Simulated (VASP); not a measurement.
Set up this calculation in VASP 6.6.1, as the native input.

```yaml
Task: relaxation of cell and atoms
Functional: PBEsol
Potentials_or_basis: VASP PAW PBE potentials, release 64 (Cu, O)
Cutoff: 600 eV
k_mesh: 7 × 7 × 7
Occupations: fermi-dirac, width 0.05 eV
Spin: no spin polarisation
Target_pressure: 20 GPa
Dipole_correction: no
Further_INCAR_settings: ALGO = Normal; EDIFF = 1e-07; IBRION = 2; EDIFFG = -0.01; NSW = 60; ISIF = 3
```

The structure of CuO lies in POSCAR:

```
CuO
1.0
    4.1609370000      0.0000000000      0.0000000000
    0.0000000000      4.1609370000      0.0000000000
    0.0000000000      0.0000000000      3.8876430000
Cu O
3 3
Direct
    0.5000000000      0.0000000000      0.5000000000
    0.0000000000      0.5000000000      0.5000000000
    0.0000000000      0.0000000000      0.0000000000
    0.0000000000      0.0000000000      0.5000000000
    0.5000000000      0.0000000000      0.0000000000
    0.0000000000      0.5000000000      0.0000000000
```

One way to write it, as run:

INCAR

```
SYSTEM = CuO
PREC = Accurate ; ENCUT = 600
EDIFF = 1E-7 ; ISMEAR = -1
SIGMA = 0.05 ; LREAL = .FALSE.
LASPH = .TRUE. ; NELM = 100
ALGO = Normal ; ISIF = 3
LWAVE = .FALSE. ; LCHARG = .FALSE.
GGA = PS ; IBRION = 2
NSW = 60 ; EDIFFG = -0.01
PSTRESS = 200.0
```

KPOINTS

```
Automatic mesh
0
G
  7 7 7
  0 0 0
```

Potentials or basis: VASP PAW PBE potentials, release 64 (Cu, O).

Launch:

```console
$ cat potpaw_PBE.64/Cu/POTCAR potpaw_PBE.64/O/POTCAR > POTCAR
$ mpirun -np 1 vasp_std > vasp.out
```

It gave:

The relaxed volume is 9.65 Å³/atom, the relaxed cell is a = 3.884 Å, b = 3.884 Å, c = 3.839 Å, α = 90.00°, β = 90.00°, γ = 90.00° and the space group after relaxing (to 0.1 Å) is P4/mmm (No. 123). The energy change on relaxing (the run minimises the enthalpy) is +58.1 meV/atom. The ionic steps are 9, the pressure after relaxing is 20.0 GPa and the band gap on the k mesh is zero (an odd number of electrons rules out a gap without spin polarisation).

Caveat: the cell is relaxed towards a set pressure, so the run minimises the enthalpy, not the energy; the PAW data sets were made with another functional, which shifts forces and pressure a little; an odd number of electrons without spin polarisation forces a metal; a magnetic or distorted state may lie lower; semilocal functionals often make such compounds metallic where correlation or magnetic order opens a gap, which also shifts bond lengths.

Wall time 13 min on 1 thread of Intel(R) Xeon(R) Platinum 8488C (Sapphire Rapids), with other jobs on the host, peak memory 0.24 GiB.
